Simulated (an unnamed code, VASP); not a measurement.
## P in VASP and in the unnamed code

Contents of INCAR:

```
SYSTEM = P
ALGO = Normal
EDIFF = 1E-6
ENCUT = 520
GGA = PS
ISIF = 2
ISMEAR = 0
LASPH = .True.
LCHARG = .True.
LELF = .True.
LREAL = .False.
LVHAR = .True.
LWAVE = .False.
NBANDS = 12
NELM = 100
PREC = Accurate
SIGMA = 0.15
```

The input KPOINTS:

```
k-points
0
Gamma
  18 18 18
  0 0 0
```

File POSCAR:

```
P
1.0
   -1.6915100431      2.5151650373      1.8589441358
    1.6915100431     -2.5151650373      1.8589441358
    1.6915100431      2.5151650373     -1.8589441358
P
2
Direct
    0.7996588783      0.0085902190      0.5402489432
    0.1966908900      0.9466908900      0.2500000000
```

Input for the unnamed code:

```yaml
crystal:
  lattice:
    - [-1.6915100431, 2.5151650373, 1.8589441358]
    - [1.6915100431, -2.5151650373, 1.8589441358]
    - [1.6915100431, 2.5151650373, -1.8589441358]
  atoms:
    - { symbol: P, position: [0.7996588783, 0.008590219, 0.5402489432] }
    - { symbol: P, position: [0.19669089, 0.94669089, 0.25] }
basis:
  ecutwfc: 420
kpoints:
  mp_grid: { grid: [18, 18, 18] }
hamiltonian:
  xc: pbesol
scf:
  occupations: { method: gaussian, width: 0.15 }
output:
  forces: true
  stress: true
  eigenvalues: true
```

Alike in both runs: task single point; functional PBEsol; k mesh 18 × 18 × 18; occupations gaussian, width 0.15 eV; no spin polarisation.

|  | VASP | unnamed code |
| --- | --- | --- |
| version | VASP 6.6.1 | unnamed code |
| potentials or method | VASP PAW PBE potentials, release 64 (P) | scalar-relativistic, plane waves, PAW |
| plane-wave cutoff (eV) | 520 | 420 |
| valence electrons in the cell | 10 | 10 |

VASP gave:

* gap on the k mesh at the Fermi level (eV): none
* rms of the force components (eV/Å): 5.954

Problem. Which values does the unnamed code return?

Solution. gap on the k mesh at the Fermi level (eV): none; rms of the force components (eV/Å): 6.022.

VASP's potentials were made for PBE, not for PBEsol. Atom by atom the forces differ by 0.073 eV/Å (rms over components). A gap of «none» marks a metal or a gap that the smearing closes.

Cost of the runs:

- unnamed code: 61 s of wall time on 1 thread of an Intel Xeon Platinum 8488C (Sapphire Rapids), started by `dft run input.yaml --threads 1 --pin off --max-ram 2560MiB --backend cpu --events-out ev --progress --plain --runs-dir out`.

Each run was timed once on a shared host, so it is rough. A time includes anything else that the run computed. The unnamed code was a development build.
